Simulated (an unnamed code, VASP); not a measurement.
**Sn3GeO8 in VASP and in the unnamed code**

```xyz
12
Lattice="3.7360 0.0000 0.0000 0.0000 6.4738 0.0000 0.0000 0.0000 5.6158" Properties=species:S:1:pos:R:3 pbc="T T T"
Sn    1.8680    0.0000    2.8834
Sn    0.0000    4.8383   -0.2037
Sn    0.0000    1.6355   -0.2037
O     1.8680    4.7019    2.0137
O     0.0000    0.0000    0.9468
O     0.0000    0.0000    3.8068
O     1.8680    4.7968    4.6057
O     1.8680    1.7719    2.0137
O     0.0000    3.2369    0.8652
O     0.0000    3.2369    3.6960
O     1.8680    1.6770    4.6057
Ge    1.8680    3.2369    3.0494
```

Alike in both runs: task single point; functional r2SCAN; k mesh 8 × 4 × 4; no spin polarisation.

|  | VASP | unnamed code |
| --- | --- | --- |
| version | VASP 6.6.1 | unnamed code |
| potentials or method | VASP PAW PBE potentials, release 64 (Sn_d, O, Ge_d) | plane waves, PAW |
| plane-wave cutoff (eV) | 660 | 500 |
| occupations | gaussian, width 0.01 eV | fixed |
| valence electrons in the cell | 104 | 104 |

```tsv
	VASP	unnamed code	unnamed code less VASP
gap on the k mesh at the Fermi level (eV)	1.48	1.51	+0.023
pressure (GPa)	1.0	0.0	-0.92
rms of the force components (eV/Å)	0.037	0.001	-0.0367
```

VASP's potentials were made for PBE, not for r2SCAN.

Time and hardware:

- unnamed code: 4.5 s of wall time on 1 NVIDIA H100 GPU, with 2 threads of an AMD EPYC 7R13 (Zen 3).

Each time is that of a single run on a shared host, so it is rough. A time includes anything else that the run computed. The unnamed code was a development build.
